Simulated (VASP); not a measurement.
# NiO2 (P-3m1) in VASP: a series of runs

Runs on NiO2. Level: PBEsol. Tasks: single point.

All numbers are computed with VASP 6.6.1; they aren't measurements. Logs are shortened: lines on timing, memory, paths and dates and some standing lists are left out, and cuts for length are marked.

## (1) The cell of the first run

The structure is trigonal, space group P-3m1 (No. 164). The conventional cell has a = 2.784 Å, b = 2.784 Å, c = 4.973 Å, α = 90.00°, β = 90.00°, γ = 120.00°. Ni (site symmetry -3m) has 6 O at 1.77 Å within 2.4 Å. O (site symmetry 3m) has 3 Ni at 1.77 Å and 3 O at 2.19 Å within 2.4 Å.

## (2) Single point, PBEsol

INCAR

```
  ALGO = Normal
  EDIFF = 1E-6
  ENCUT = 700
  GGA = PS
  GGA_COMPAT = F
  ISIF = 2
  ISMEAR = 0
  LASPH = T
  LCHARG = F
  LREAL = F
  LWAVE = F
  NBANDS = 22
  NELM = 120
  PREC = Accurate
  SIGMA = 0.05
```

KPOINTS

```
k-points
0
Gamma
  12 12 6
```

POSCAR

```
NiO2
1.0
    2.7839850047      0.0000000000      0.0000000000
   -1.3919925024      2.4110017378      0.0000000000
    0.0000000000      0.0000000000      4.9726140668
Ni O
1 2
Direct
    0.0000000000      0.0000000000      0.5000000000
    0.6666666667      0.3333333333      0.6499533987
    0.3333333333      0.6666666667      0.3500466013
```

Potentials or basis: VASP PAW PBE potentials, release 64 (Ni_sv_GW, O).

Launch:

```
$ cat potpaw_PBE.64/Ni_sv_GW/POTCAR potpaw_PBE.64/O/POTCAR > POTCAR
$ mpirun -np 1 vasp_std > vasp.out
```

OUTCAR:

```text
EDIFF = 1E-6
   ENCUT = 700
   GGA = PS
   ISIF = 2
   ISMEAR = 0
   LASPH = T
   LREAL = F
   NELM = 120
   PREC = Accurate

 ion  position               nearest neighbor table
   1  0.000  0.000  0.500-   2 1.77   3 1.77   2 1.77   3 1.77   2 1.77   3 1.77
   2  0.667  0.333  0.650-   1 1.77   1 1.77   1 1.77
   3  0.333  0.667  0.350-   1 1.77   1 1.77   1 1.77

  LATTYP: Found a hexagonal cell.
 ALAT       =     2.7839850047
 C/A-ratio  =     1.7861497308

  Lattice vectors:

 A1 = (   2.7839850047,   0.0000000000,   0.0000000000)
 A2 = (  -1.3919925024,   2.4110017378,   0.0000000000)
 A3 = (   0.0000000000,   0.0000000000,   4.9726140668)

Analysis of symmetry for initial positions (statically):
=====================================================================
 Subroutine PRICEL returns:
 Original cell was already a primitive cell.

 Routine SETGRP: Setting up the symmetry group for a
 hexagonal supercell.

 Subroutine GETGRP returns: Found 12 space group operations
 (whereof 12 operations were pure point group operations)
 out of a pool of 24 trial point group operations.

The static configuration has the point symmetry D_3d.

Analysis of symmetry for dynamics (positions and initial velocities):
=====================================================================
 Subroutine PRICEL returns:
 Original cell was already a primitive cell.

 Routine SETGRP: Setting up the symmetry group for a
 hexagonal supercell.

 Subroutine GETGRP returns: Found 12 space group operations
 (whereof 12 operations were pure point group operations)
 out of a pool of 24 trial point group operations.

The dynamic configuration has the point symmetry D_3d.

 Subroutine INISYM returns: Found 12 space group operations
 (whereof 12 operations are pure point group operations),
 and found     1 'primitive' translations

----------------------------------------------------------------------------------------

                                     Primitive cell

  volume of cell :      33.3771

  direct lattice vectors                    reciprocal lattice vectors
     2.783985005  0.000000000  0.000000000     0.359197337  0.207382679  0.000000000
    -1.391992502  2.411001738  0.000000000     0.000000000  0.414765358  0.000000000
     0.000000000  0.000000000  4.972614067     0.000000000  0.000000000  0.201101470

  length of vectors
[... 81 lines left out ...]
   LASPH  =      T    aspherical Exc in radial PAW
   ENCUT  =  700.0 eV  51.45 Ry    7.17 a.u.   6.01  6.01 10.73*2*pi/ulx,y,z
   NELM   =    120;   NELMIN=  2; NELMDL= -5     # of ELM steps
   EDIFF  = 0.1E-05   stopping-criterion for ELM
   LREAL  =      F    real-space projection
   EDIFFG = 0.1E-04   stopping-criterion for IOM
   NSW    =      0    number of steps for IOM
   IBRION =     -1    ionic relax: 0-MD 1-quasi-New 2-CG
   NFREE  =      0    steps in history (QN), initial steepest desc. (CG)
   ISIF   =      2    stress and relaxation
   ISYM   =      2    0-nonsym 1-usesym 2-fastsym
   POTIM  = 0.5000    time-step for ionic-motion
   TEBEG  =    0.0;   TEEND  =   0.0 temperature during run
   PSTRESS=    0.0 pullay stress
   NELECT =      30.0000    total number of electrons
   NUPDOWN=      -1.0000    fix difference up-down
   EMIN   =  10.00;   EMAX   =-10.00  energy-range for DOS
   EFERMI =   0.00;   METHOD = LEGACY
   ISMEAR =     0;   SIGMA  =   0.05  broadening in eV -4-tet -1-fermi 0-gaus
   EFERMI_NEDOS =   21; number of points for ismear=-14 and -15
   IALGO  =     38    algorithm
   IMIX   =      4    mixing-type and parameters
     AMIX     =   0.40;   BMIX     =  1.00
     AMIX_MAG =   1.60;   BMIX_MAG =  1.00
  volume/ion in A,a.u.               =      11.13        75.08
  Fermi-wavevector in a.u.,A,eV,Ry     =   1.579909  2.985596 33.961690  2.496114
  Thomas-Fermi vector in A             =   2.680217
   LORBIT       =      0    0 simple, 1 ext, 2 COOP (PROOUT), +10 PAW based schemes
   GGA     = PS    functional components
   LHFCALC =     F    Hartree Fock is set to
   AEXX    =    0.0000 exact exchange contribution
   IVDW    =     0    specifies the selected vdW correction
   LEPSILON=     F    determine dielectric tensor
   LRPA    =     F    only Hartree local field effects (RPA)
 non-spin polarized calculation
 Gauss-broadening in eV      SIGMA  =   0.05
  energy-cutoff  :      700.00
  volume of cell :       33.38
 maximum number of plane-waves:      1443
   NGX = 13   NGY = 13   NGZ = 21

 number of electron      30.0000009 magnetization

 Free energy of the ion-electron system (eV)
  ---------------------------------------------------
  ext. energy  EPLUGINS =         0.00000000
  ---------------------------------------------------
  free energy    TOTEN  =       -19.01978446 eV

  energy without entropy =      -19.01978446  energy(sigma->0) =      -19.01978446

 E-fermi :   2.5784     XC(G=0): -10.3268

 val. band max:        2.0745186921   @ k =   0.0000   0.0000   0.5000
 cond. band min:       3.0151580629   @ k =   0.3333   0.0000   0.3333
 fundamental gap:      0.9406393709
 Fermi energy:         2.5784484944

 k-point     1 :       0.0000    0.0000    0.0000
  band No.  band energies     occupation
      1    -102.4733      2.00000
      2     -63.2029      2.00000
      3     -63.2029      2.00000
      4     -62.5257      2.00000
      5     -19.4775      2.00000
      6     -15.2660      2.00000
[... 589 lines left out ...]
     21      19.3728      0.00000
     22      21.4685      0.00000

 [... further k-points ...]

------------------------ aborting loop because EDIFF is reached ----------------------------------------

  FORCE on cell =-STRESS in cart. coord.  units (eV):
  Direction    XX          YY          ZZ          XY          YZ          ZX
  --------------------------------------------------------------------------------------
  -------------------------------------------------------------------------------------
  Total        6.7751045      6.7751045      6.0426023     -0.0000000     -0.0000000      0.0000000
  in kB      325.2201221    325.2201221    290.0583843     -0.0000000     -0.0000000      0.0000000
  external PRESSURE =     313.4995428 kB  Pullay stress =       0.0000000 kB

 VOLUME and BASIS-vectors are now :
 -----------------------------------------------------------------------------
  energy-cutoff  :      700.00
  volume of cell :       33.38
      direct lattice vectors                 reciprocal lattice vectors
     2.783985005  0.000000000  0.000000000     0.359197337  0.207382679  0.000000000
    -1.391992502  2.411001738  0.000000000     0.000000000  0.414765358  0.000000000
     0.000000000  0.000000000  4.972614067     0.000000000  0.000000000  0.201101470

 POSITION                                       TOTAL-FORCE (eV/Angst)
 -----------------------------------------------------------------------------------
      0.00000      0.00000      2.48631        -0.000000      0.000000     -0.000000
      1.39199      0.80367      3.23197        -0.000000      0.000000      4.206061
     -0.00000      1.60733      1.74065         0.000000     -0.000000     -4.206061
 -----------------------------------------------------------------------------------
    total drift:                               -0.000000     -0.000000      0.000000

  FREE ENERGIE OF THE ION-ELECTRON SYSTEM (eV)
  ---------------------------------------------------
  free  energy   TOTEN  =       -19.0197844627 eV

  energy  without entropy=      -19.0197844627  energy(sigma->0) =      -19.01978446
```

OSZICAR:

```text
N       E                     dE             d eps       ncg     rms          rms(c)
DAV:   1     0.344918660592E+03    0.34492E+03   -0.22236E+04  7340   0.501E+03
DAV:   2    -0.951951901961E+01   -0.35444E+03   -0.33358E+03  7108   0.106E+03
DAV:   3    -0.320794868287E+02   -0.22560E+02   -0.22352E+02  7158   0.285E+02
DAV:   4    -0.326579534571E+02   -0.57847E+00   -0.57790E+00  6116   0.296E+01
DAV:   5    -0.326804090660E+02   -0.22456E-01   -0.22449E-01  5892   0.528E+00    0.295E+01
DAV:   6    -0.367563443079E+02   -0.40759E+01   -0.23007E+02  6438   0.773E+02    0.354E+01
DAV:   7    -0.191001303445E+02    0.17656E+02   -0.72739E+01  6770   0.674E+02    0.662E+00
DAV:   8    -0.190497223890E+02    0.50408E-01   -0.32690E+00  7378   0.463E+01    0.308E+00
DAV:   9    -0.190195434166E+02    0.30179E-01   -0.12215E-01  7572   0.181E+01    0.886E-01
DAV:  10    -0.190198596751E+02   -0.31626E-03   -0.12503E-02  6646   0.636E+00    0.168E-01
DAV:  11    -0.190200367210E+02   -0.17705E-03   -0.41707E-03  6746   0.514E+00    0.165E-01
DAV:  12    -0.190198401768E+02    0.19654E-03   -0.28064E-03  6836   0.383E+00    0.747E-02
DAV:  13    -0.190197851699E+02    0.55007E-04   -0.40740E-04  7220   0.139E+00    0.163E-02
DAV:  14    -0.190197836865E+02    0.14834E-05   -0.21570E-05  5396   0.253E-01    0.336E-03
DAV:  15    -0.190197844627E+02   -0.77616E-06   -0.39042E-06  4796   0.396E-02
   1 F= -.19019784E+02 E0= -.19019784E+02  d E =-.145415E-36
```

stdout:

```text
POSCAR found type information on POSCAR NiO
 POSCAR found :  2 types and       3 ions
 scaLAPACK will be used
 -----------------------------------------------------------------------------
|                                                                             |
|                                                                             |
|     You enforced a specific xc type in the INCAR file but a different       |
|     I HOPE YOU KNOW WHAT YOU ARE DOING!                                     |
|                                                                             |
 -----------------------------------------------------------------------------

 LDA part: xc-table for (Slater+PW92), standard interpolation
 POSCAR, INCAR and KPOINTS ok, starting setup
 FFT: planning ... GRIDC
 FFT: planning ... GRID_SOFT
 FFT: planning ... GRID
 WAVECAR not read
 entering main loop
```

Wall time 2.4 min (1 thread of AMD EPYC 7R43 (Zen 3), shared host); peak memory 0.24 GiB.

Results:

```yaml
Free_energy: -19.0198 eV
Pressure: 31.3 GPa
Largest_force: 4.206 eV/Å
Band_gap_on_the_k_mesh: 0.94 eV (least direct gap 1.50 eV)
```

Forces in eV/Å, atoms in the order of the input:
```
Ni   0.000  0.000  0.000
O    0.000  0.000  4.206
O    0.000  0.000 -4.206
```

Stress tensor (GPa, compression positive):
```
32.52  0.00  0.00
 0.00 32.52  0.00
 0.00  0.00 29.01
```

Caveat: the cell stands under pressure; the PAW data sets were made with another functional, which shifts forces and pressure a little; the run has no spin polarisation.

## (3) Single point, PBEsol

INCAR

```
SYSTEM = NiO2
PREC = Accurate
ENCUT = 700
EDIFF = 1E-6
ISMEAR = 0
SIGMA = 0.05
LREAL = .False.
LASPH = .True.
NELM = 120
ALGO = Normal
ISIF = 2
LWAVE = .False.
LCHARG = .False.
GGA = PS
NBANDS = 22
GGA_COMPAT = .False.
```

KPOINTS

```
Automatic mesh
0
Gamma
  12 12 6
  0 0 0
```

POSCAR

```
NiO2
1.0
    2.8028105550      0.0000000000      0.0000000000
   -1.4014052775      2.4273051426      0.0000000000
    0.0000000000      0.0000000000      4.9060395955
Ni O
1 2
Direct
    0.0000000000      0.0000000000      0.5000000000
    0.6666666667      0.3333333333      0.6750910825
    0.3333333333      0.6666666667      0.3249089175
```

Potentials or basis: VASP PAW PBE potentials, release 64 (Ni_sv_GW, O).

Launch:

```
$ cat potpaw_PBE.64/Ni_sv_GW/POTCAR potpaw_PBE.64/O/POTCAR > POTCAR
$ mpirun -np 1 vasp_std > vasp.out
```

OUTCAR:

```text
SYSTEM = NiO2
   PREC = Accurate
   ENCUT = 700
   EDIFF = 1E-6
   ISMEAR = 0
   LREAL = .False.
   LASPH = .True.
   NELM = 120
   ISIF = 2
   GGA = PS

 ion  position               nearest neighbor table
   1  0.000  0.000  0.500-   2 1.83   3 1.83   3 1.83   2 1.83   2 1.83   3 1.83
   2  0.667  0.333  0.675-   1 1.83   1 1.83   1 1.83
   3  0.333  0.667  0.325-   1 1.83   1 1.83   1 1.83

  LATTYP: Found a hexagonal cell.
 ALAT       =     2.8028105550
 C/A-ratio  =     1.7504000000

  Lattice vectors:
[... 791 lines left out ...]

  FORCE on cell =-STRESS in cart. coord.  units (eV):
  Direction    XX          YY          ZZ          XY          YZ          ZX
  --------------------------------------------------------------------------------------
  -------------------------------------------------------------------------------------
  Total        1.3197675      1.3197675      2.1094623     -0.0000000      0.0000000      0.0000000
  in kB       63.3517815     63.3517815    101.2588933     -0.0000000      0.0000000      0.0000000
  external PRESSURE =      75.9874854 kB  Pullay stress =       0.0000000 kB

 VOLUME and BASIS-vectors are now :
 -----------------------------------------------------------------------------
  energy-cutoff  :      700.00
  volume of cell :       33.38
      direct lattice vectors                 reciprocal lattice vectors
     2.802810555  0.000000000  0.000000000     0.356784727  0.205989758  0.000000000
    -1.401405278  2.427305143  0.000000000     0.000000000  0.411979517  0.000000000
     0.000000000  0.000000000  4.906039596     0.000000000  0.000000000  0.203830397

 POSITION                                       TOTAL-FORCE (eV/Angst)
 -----------------------------------------------------------------------------------
      0.00000      0.00000      2.45302         0.000000      0.000000      0.000000
      1.40141      0.80910      3.31202         0.000000      0.000000      1.348612
     -0.00000      1.61820      1.59402        -0.000000      0.000000     -1.348612
 -----------------------------------------------------------------------------------
    total drift:                               -0.000000      0.000000     -0.000000

  FREE ENERGIE OF THE ION-ELECTRON SYSTEM (eV)
  ---------------------------------------------------
  free  energy   TOTEN  =       -19.6952525699 eV

  energy  without entropy=      -19.6952525699  energy(sigma->0) =      -19.69525257
```

stdout:

```text
POSCAR found type information on POSCAR NiO
 POSCAR found :  2 types and       3 ions
 scaLAPACK will be used
 -----------------------------------------------------------------------------
|                                                                             |
|                                                                             |
|     You enforced a specific xc type in the INCAR file but a different       |
|     I HOPE YOU KNOW WHAT YOU ARE DOING!                                     |
|                                                                             |
 -----------------------------------------------------------------------------

 LDA part: xc-table for (Slater+PW92), standard interpolation
 POSCAR, INCAR and KPOINTS ok, starting setup
 FFT: planning ... GRIDC
 FFT: planning ... GRID_SOFT
 FFT: planning ... GRID
 WAVECAR not read
 entering main loop
```

Run time: 55 s. Hardware: 1 thread of Intel Xeon Platinum 8488C (Sapphire Rapids), shared host; peak memory 0.26 GiB.

Results:

```yaml
Free_energy: -19.6953 eV
Pressure: 7.6 GPa
Largest_force: 1.349 eV/Å
Band_gap_on_the_k_mesh: 1.03 eV (least direct gap 1.41 eV)
```

Forces in eV/Å, atoms in the order of the input:
```
Ni   0.000  0.000  0.000
O    0.000  0.000  1.349
O    0.000  0.000 -1.349
```

Stress tensor (GPa, compression positive):
```
 6.34  0.00  0.00
 0.00  6.34  0.00
 0.00  0.00 10.13
```

Levels at points of the mesh, in eV from the valence-band top:
| k point | band 12 | band 13 | band 14 | band 15 | band 16 | band 17 | band 18 | band 19 |
| --- | --- | --- | --- | --- | --- | --- | --- | --- |
| (0.00, 0.00, 0.00) | -1.41 | -1.41 | -1.26 | -0.21 | 2.38 | 2.38 | 7.34 | 10.93 |
| (0.50, 0.00, 0.00) | -2.03 | -2.01 | -1.85 | -1.11 | 1.52 | 2.31 | 12.42 | 12.82 |
| (0.00, 0.00, 0.50) | -2.00 | -1.42 | -1.42 | -0.03 | 2.40 | 2.40 | 9.03 | 9.89 |
| (0.50, 0.00, 0.50) | -2.03 | -1.85 | -1.72 | -1.16 | 1.51 | 2.28 | 11.56 | 12.71 |

Caveat: the cell stands under pressure; the PAW data sets were made with another functional, which shifts forces and pressure a little; the run has no spin polarisation. A k mesh can miss the band edges.

(Part 1 of 2 ends here.)
